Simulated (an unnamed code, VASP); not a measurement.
# Nb in VASP and in the unnamed code

Contents of INCAR:

```
SYSTEM = Nb
ALGO = Normal
EDIFF = 1E-6
ENCUT = 520
GGA_COMPAT = .False.
ISIF = 2
ISMEAR = -1
LASPH = .True.
LCHARG = .False.
LMAXMIX = 4
LORBIT = 11
LORBMOM = .True.
LREAL = .False.
LSORBIT = .True.
LWAVE = .False.
MAGMOM = 0 0 0 0 0 0
NBANDS = 38
NELM = 150
PREC = Accurate
SIGMA = 0.1
```

The input KPOINTS:

```
k-points
0
Gamma
  10 10 10
  0 0 0
```

Contents of POSCAR:

```
Nb
1.0
    0.0000000000      2.8782938612      2.8782938612
    2.8782938612      0.0000000000      2.8782938612
    2.8782938612      2.8782938612      0.0000000000
Nb
2
Direct
    0.1250000000      0.1250000000      0.1250000000
    0.8750000000      0.8750000000      0.8750000000
```

Input for the unnamed code:

```yaml
crystal:
  lattice:
    - [0.0, 2.8782938612, 2.8782938612]
    - [2.8782938612, 0.0, 2.8782938612]
    - [2.8782938612, 2.8782938612, 0.0]
  atoms:
    - { symbol: Nb, position: [0.125, 0.125, 0.125] }
    - { symbol: Nb, position: [0.875, 0.875, 0.875] }
hamiltonian:
  xc: lda
  pseudopotentials:
    kind: paw_fr
    paw:
      Nb: "pseudopotentials/Nb.paw"
basis:
  ecutwfc: 420
  fft_grid_basis: typed
kpoints:
  mp_grid: { grid: [10, 10, 10], shift: [0, 0, 0] }
magnetization:
  noncollinear: true
  spin_orbit: true
scf:
  occupations: { method: fermi_dirac, width: 0.1 }
```

Alike in both runs: task single point; functional LDA; k mesh 10 × 10 × 10; occupations fermi-dirac, width 0.1 eV; non-collinear spin, spin-orbit coupling.

```csv
,VASP,unnamed code
version,VASP 6.6.1,unnamed code
potentials or method,"VASP PAW LDA potentials, release 64 (Nb_sv), cutoff 520 eV","plane waves (420 eV) with PAW, fully relativistic with spin-orbit coupling"
valence electrons in the cell,26,26
```

|  | VASP | unnamed code | unnamed code less VASP |
| --- | --- | --- | --- |
| net moment per atom (μB) | 0.00 | 0.00 | 0.000 |

LDA's correlation is that of Perdew and Zunger in VASP and of Perdew and Wang (1992) in the unnamed code.

Run times:

|  | VASP | unnamed code |
| --- | --- | --- |
| wall time | not given | 4.4 s |
| run on | 1 core | 2 threads |
| processor | AMD EPYC 7R13 | Arm Neoverse V1 |
| launch command | `mpirun -np 1 vasp_ncl > vasp.out` | not recorded |

Each run was timed once on a shared host, so it is rough. A time includes anything else that the run computed. The unnamed code was a development build.
